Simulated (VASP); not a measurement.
# SiC (F-43m) in VASP: single point with r2SCAN

Aim: the single point of SiC with r2SCAN.

Program: VASP 6.6.1. These are calculated values, not measurements. Logs are shortened: lines on timing, memory, paths and dates and some standing lists are left out, and cuts for length are marked.

## 1. The cell of the first run

The structure is cubic, space group F-43m (No. 216). The conventional cell has a = 4.357 Å, b = 4.357 Å, c = 4.357 Å, α = 90.00°, β = 90.00°, γ = 90.00°. Within 2.5 Å of Si (site symmetry -43m) lie 4 C at 1.89 Å. C (site symmetry -43m) has 4 Si at 1.89 Å within 2.5 Å.

## 2. Single point, r2SCAN

POSCAR reads:

```
SiC
1.0
    0.0000000000      2.1783082565      2.1783082565
    2.1783082565      0.0000000000      2.1783082565
    2.1783082565      2.1783082565      0.0000000000
Si C
1 1
Direct
    0.7500000000      0.7500000000      0.7500000000
    0.0000000000      0.0000000000      0.0000000000
```

INCAR.step1 reads:

```
SYSTEM = SiC
PREC = Accurate
ENCUT = 660
ISMEAR = 0
SIGMA = 0.02
LREAL = .FALSE.
LASPH = .TRUE.
NELM = 120
NBANDS = 11
GGA = PE
ALGO = Normal
EDIFF = 1E-5
LWAVE = .TRUE.
LCHARG = .FALSE.
GGA_COMPAT = .FALSE.
```

INCAR.step2 reads:

```
SYSTEM = SiC
PREC = Accurate
ENCUT = 660
EDIFF = 1E-6
ISMEAR = 0
SIGMA = 0.02
LREAL = .FALSE.
LASPH = .TRUE.
NELM = 120
ALGO = Normal
ISIF = 2
LWAVE = .FALSE.
LCHARG = .FALSE.
METAGGA = R2SCAN
LMIXTAU = .TRUE.
NBANDS = 11
ISTART = 1
GGA_COMPAT = .FALSE.
```

KPOINTS reads:

```
regular mesh
0
G
  10 10 10
  0 0 0
```

Potentials or basis: VASP PAW PBE potentials, release 64 (Si, C).

Started as:

```
$ cat potpaw_PBE.64/Si/POTCAR potpaw_PBE.64/C/POTCAR > POTCAR
$ cp INCAR.step1 INCAR
$ mpirun -np 1 vasp_std > vasp.out
$ cp INCAR.step2 INCAR
$ mpirun -np 1 vasp_std > vasp.out
```

OUTCAR:

```text
SYSTEM = SiC
   PREC = Accurate
   ENCUT = 660
   EDIFF = 1E-6
   ISMEAR = 0
   LREAL = .FALSE.
   LASPH = .TRUE.
   NELM = 120
   ISIF = 2
   METAGGA = R2SCAN
   ISTART = 1

 ion  position               nearest neighbor table
   1  0.750  0.750  0.750-   2 1.89   2 1.89   2 1.89   2 1.89
   2  0.000  0.000  0.000-   1 1.89   1 1.89   1 1.89   1 1.89

  LATTYP: Found a face centered cubic cell.
 ALAT       =     4.3566165130

  Lattice vectors:

 A1 = (   0.0000000000,   2.1783082565,   2.1783082565)
 A2 = (   2.1783082565,   0.0000000000,   2.1783082565)
 A3 = (   2.1783082565,   2.1783082565,   0.0000000000)

Analysis of symmetry for initial positions (statically):
=====================================================================
 Subroutine PRICEL returns:
 Original cell was already a primitive cell.

 Routine SETGRP: Setting up the symmetry group for a
 face centered cubic supercell.

 Subroutine GETGRP returns: Found 24 space group operations
 (whereof 24 operations were pure point group operations)
 out of a pool of 48 trial point group operations.

The static configuration has the point symmetry T_d .

Analysis of symmetry for dynamics (positions and initial velocities):
=====================================================================
 Subroutine PRICEL returns:
 Original cell was already a primitive cell.

 Routine SETGRP: Setting up the symmetry group for a
 face centered cubic supercell.

 Subroutine GETGRP returns: Found 24 space group operations
 (whereof 24 operations were pure point group operations)
 out of a pool of 48 trial point group operations.

The dynamic configuration has the point symmetry T_d .

 Subroutine INISYM returns: Found 24 space group operations
 (whereof 24 operations are pure point group operations),
 and found     1 'primitive' translations

----------------------------------------------------------------------------------------

                                     Primitive cell

  volume of cell :      20.6723

  direct lattice vectors                    reciprocal lattice vectors
     0.000000000  2.178308256  2.178308256    -0.229535925  0.229535925  0.229535925
     2.178308256  0.000000000  2.178308256     0.229535925 -0.229535925  0.229535925
     2.178308256  2.178308256  0.000000000     0.229535925  0.229535925 -0.229535925

  length of vectors
     3.080593079  3.080593079  3.080593079     0.397567884  0.397567884  0.397567884

  position of ions in fractional coordinates (direct lattice)
     0.750000000  0.750000000  0.750000000
     0.000000000  0.000000000  0.000000000

  ion indices of the primitive-cell ions
   primitive index   ion index
                 1           1
                 2           2

----------------------------------------------------------------------------------------

 KPOINTS: regular mesh

Automatic generation of k-mesh.
 Grid dimensions read from file:
 generate k-points for:   10   10   10

 Generating k-lattice:

  Cartesian coordinates                     Fractional coordinates (reciprocal lattice)
    -0.022953592  0.022953592  0.022953592     0.100000000  0.000000000  0.000000000
     0.022953592 -0.022953592  0.022953592     0.000000000  0.100000000  0.000000000
     0.022953592  0.022953592 -0.022953592     0.000000000  0.000000000  0.100000000

  Length of vectors
     0.039756788  0.039756788  0.039756788

  Shift w.r.t. Gamma in fractional coordinates (k-lattice)
     0.000000000  0.000000000  0.000000000

 Subroutine IBZKPT returns following result:
 ===========================================

 Found     47 irreducible k-points:

 Following reciprocal coordinates:
            Coordinates               Weight
  0.000000  0.000000  0.000000      1.000000
  0.100000  0.000000  0.000000      8.000000
  0.200000  0.000000  0.000000      8.000000
  0.300000  0.000000  0.000000      8.000000
  0.400000  0.000000  0.000000      8.000000
  0.500000  0.000000  0.000000      4.000000
[... 16 lines left out ...]
  0.300000  0.300000  0.000000      6.000000
  0.400000  0.300000  0.000000     24.000000
 [... further k-points ...]
   k-points           NKPTS =     47   k-points in BZ     NKDIM =     47   number of bands    NBANDS=     11
   number of dos      NEDOS =    301   number of ions     NIONS =      2
   total plane-waves  NPLWV =  21952
   dimension x,y,z NGX =    28 NGY =   28 NGZ =   28
   dimension x,y,z NGXF=    56 NGYF=   56 NGZF=   56
   ions per type =               1   1
   NGX,Y,Z   is equivalent  to a cutoff of  15.11, 15.11, 15.11 a.u.
   NGXF,Y,Z  is equivalent  to a cutoff of  30.22, 30.22, 30.22 a.u.
 SYSTEM =  SiC
   PREC   = accura    normal or accurate (medium, high low for compatibility)
   ISTART =      1    job   : 0-new  1-cont  2-samecut
   ICHARG =      0    charge: 1-file 2-atom 10-const
   ISPIN  =      1    spin polarized calculation?
   LNONCOLLINEAR =      F non collinear calculations
   LSORBIT =      F    spin-orbit coupling
   LASPH  =      T    aspherical Exc in radial PAW
   ENCUT  =  660.0 eV  48.51 Ry    6.96 a.u.   6.45  6.45  6.45*2*pi/ulx,y,z
   NELM   =    120;   NELMIN=  2; NELMDL=  0     # of ELM steps
   EDIFF  = 0.1E-05   stopping-criterion for ELM
   LREAL  =      F    real-space projection
   EDIFFG = 0.1E-04   stopping-criterion for IOM
   NSW    =      0    number of steps for IOM
   IBRION =     -1    ionic relax: 0-MD 1-quasi-New 2-CG
   NFREE  =      0    steps in history (QN), initial steepest desc. (CG)
   ISIF   =      2    stress and relaxation
   ISYM   =      2    0-nonsym 1-usesym 2-fastsym
   POTIM  = 0.5000    time-step for ionic-motion
   TEBEG  =    0.0;   TEEND  =   0.0 temperature during run
   PSTRESS=    0.0 pullay stress
   NELECT =       8.0000    total number of electrons
   NUPDOWN=      -1.0000    fix difference up-down
   EMIN   =  10.00;   EMAX   =-10.00  energy-range for DOS
   EFERMI =   0.00;   METHOD = LEGACY
   ISMEAR =     0;   SIGMA  =   0.02  broadening in eV -4-tet -1-fermi 0-gaus
   EFERMI_NEDOS =   21; number of points for ismear=-14 and -15
   IALGO  =     38    algorithm
   IMIX   =      4    mixing-type and parameters
     AMIX     =   0.40;   BMIX     =  1.00
     AMIX_MAG =   1.60;   BMIX_MAG =  1.00
  volume/ion in A,a.u.               =      10.34        69.75
  Fermi-wavevector in a.u.,A,eV,Ry     =   1.193005  2.254452 19.364631  1.423260
  Thomas-Fermi vector in A             =   2.329029
   LORBIT       =      0    0 simple, 1 ext, 2 COOP (PROOUT), +10 PAW based schemes
   METAGGA = R2SCAN    functional components
   LHFCALC =     F    Hartree Fock is set to
   AEXX    =    0.0000 exact exchange contribution
   IVDW    =     0    specifies the selected vdW correction
   LEPSILON=     F    determine dielectric tensor
   LRPA    =     F    only Hartree local field effects (RPA)
 non-spin polarized calculation
 Gauss-broadening in eV      SIGMA  =   0.02
  energy-cutoff  :      660.00
  volume of cell :       20.67
 maximum number of plane-waves:       821
 NGX is ok and might be reduce to    28

 number of electron       8.0000000 magnetization

 Free energy of the ion-electron system (eV)
  ---------------------------------------------------
  ext. energy  EPLUGINS =         0.00000000
  ---------------------------------------------------
  free energy    TOTEN  =       -19.33151001 eV

  energy without entropy =      -19.33151001  energy(sigma->0) =      -19.33151001

 E-fermi :   8.0918     XC(G=0): -11.9383

 val. band max:        7.9908349395   @ k =   0.0000   0.0000   0.0000
 cond. band min:       9.7172828536   @ k =   0.5000   0.5000   0.0000
 fundamental gap:      1.7264479141
 Fermi energy:         8.0917733006

 k-point     1 :       0.0000    0.0000    0.0000
  band No.  band energies     occupation
      1      -8.1949      2.00000
      2       7.9908      2.00000
      3       7.9908      2.00000
      4       7.9908      2.00000
      5      14.8377      0.00000
      6      15.8493      0.00000
      7      15.8493      0.00000
      8      15.8493      0.00000
      9      23.2075      0.00000
     10      23.2075      0.00000
     11      25.7713      0.00000

 k-point     2 :       0.1000    0.0000    0.0000
  band No.  band energies     occupation
      1      -7.9923      2.00000
      2       6.9423      2.00000
      3       7.8511      2.00000
      4       7.8511      2.00000
      5      15.0897      0.00000
      6      16.1082      0.00000
      7      16.1082      0.00000
      8      16.1942      0.00000
      9      22.2708      0.00000
     10      22.2708      0.00000
     11      25.3922      0.00000

 k-point     3 :       0.2000    0.0000    0.0000
  band No.  band energies     occupation
      1      -7.3947      2.00000
      2       4.7326      2.00000
      3       7.5293      2.00000
      4       7.5293      2.00000
      5      14.7789      0.00000
      6      16.4883      0.00000
      7      16.4883      0.00000
      8      17.5408      0.00000
      9      21.6071      0.00000
     10      21.6071      0.00000
     11      24.4428      0.00000

 k-point     4 :       0.3000    0.0000    0.0000
  band No.  band energies     occupation
      1      -6.4430      2.00000
      2       2.3273      2.00000
      3       7.1965      2.00000
      4       7.1965      2.00000
      5      14.3633      0.00000
      6      16.3322      0.00000
      7      16.3322      0.00000
      8      18.6165      0.00000
      9      22.5114      0.00000
     10      22.5114      0.00000
     11      24.1904      0.00000

 k-point     5 :       0.4000    0.0000    0.0000
  band No.  band energies     occupation
      1      -5.2819      2.00000
      2       0.2124      2.00000
      3       6.9654      2.00000
      4       6.9654      2.00000
      5      14.0871      0.00000
      6      15.9268      0.00000
      7      15.9268      0.00000
      8      18.9406      0.00000
      9      24.5951      0.00000
     10      24.5951      0.00000
     11      24.8748      0.00000
[... 211 lines left out ...]
 k-point    21 :      -0.3000    0.2000    0.0000
  band No.  band energies     occupation
      1      -5.0442      2.00000
      2       1.3192      2.00000
      3       4.0463      2.00000
      4       6.7636      2.00000
      5      14.1314      0.00000
      6      16.9367      0.00000
      7      17.3774      0.00000
      8      19.1246      0.00000
      9      21.4793      0.00000
     10      24.5396      0.00000
     11      28.2208      0.00000

 k-point    22 :      -0.2000    0.2000    0.0000
  band No.  band energies     occupation
      1      -6.1231      2.00000
      2       2.9746      2.00000
      3       4.6665      2.00000
      4       7.3103      2.00000
      5      15.1488      0.00000
      6      16.6718      0.00000
      7      16.9876      0.00000
      8      17.9025      0.00000
      9      20.1887      0.00000
     10      24.4926      0.00000
     11      28.2538      0.00000

 k-point    23 :       0.3000    0.3000    0.0000
  band No.  band energies     occupation
      1      -5.8466      2.00000
      2       3.4230      2.00000
      3       5.5197      2.00000
      4       5.5197      2.00000
      5      11.6117      0.00000
      6      14.1426      0.00000
      7      20.3888      0.00000
      8      20.3888      0.00000
      9      21.3646      0.00000
     10      25.9632      0.00000
     11      30.9167      0.00000

 k-point    24 :       0.4000    0.3000    0.0000
  band No.  band energies     occupation
      1      -4.9584      2.00000
      2       2.1549      2.00000
      3       4.7182      2.00000
      4       5.2441      2.00000
      5      11.2907      0.00000
      6      14.1580      0.00000
      7      20.5011      0.00000
      8      20.8047      0.00000
      9      22.8454      0.00000
     10      27.0875      0.00000
     11      30.5020      0.00000

 [... further k-points ...]

------------------------ aborting loop because EDIFF is reached ----------------------------------------

  FORCE on cell =-STRESS in cart. coord.  units (eV):
  Direction    XX          YY          ZZ          XY          YZ          ZX
  --------------------------------------------------------------------------------------
  -------------------------------------------------------------------------------------
  Total       -0.0561830     -0.0561830     -0.0561830     -0.0000000     -0.0000000      0.0000000
  in kB       -4.3543942     -4.3543942     -4.3543942     -0.0000000     -0.0000000      0.0000000
  external PRESSURE =      -4.3543942 kB  Pullay stress =       0.0000000 kB

 VOLUME and BASIS-vectors are now :
 -----------------------------------------------------------------------------
  energy-cutoff  :      660.00
  volume of cell :       20.67
      direct lattice vectors                 reciprocal lattice vectors
     0.000000000  2.178308256  2.178308256    -0.229535925  0.229535925  0.229535925
     2.178308256  0.000000000  2.178308256     0.229535925 -0.229535925  0.229535925
     2.178308256  2.178308256  0.000000000     0.229535925  0.229535925 -0.229535925

 POSITION                                       TOTAL-FORCE (eV/Angst)
 -----------------------------------------------------------------------------------
      3.26746      3.26746      3.26746        -0.000000     -0.000000     -0.000000
      0.00000      0.00000      0.00000         0.000000      0.000000      0.000000
 -----------------------------------------------------------------------------------
    total drift:                               -0.000000     -0.000000     -0.000000

  FREE ENERGIE OF THE ION-ELECTRON SYSTEM (eV)
  ---------------------------------------------------
  free  energy   TOTEN  =       -19.3315100135 eV

  energy  without entropy=      -19.3315100135  energy(sigma->0) =      -19.33151001
```

Run time: 38 s. Hardware: 1 thread of Intel Xeon 8481C, shared host; peak memory 0.16 GiB.

Results:

```yaml
Free_energy: -19.3315 eV
Pressure: -0.4 GPa
Band_gap_on_the_k_mesh: 1.73 eV (least direct gap 5.06 eV)
```

Caveat: the PAW data sets were made with another functional, which shifts forces and pressure a little.
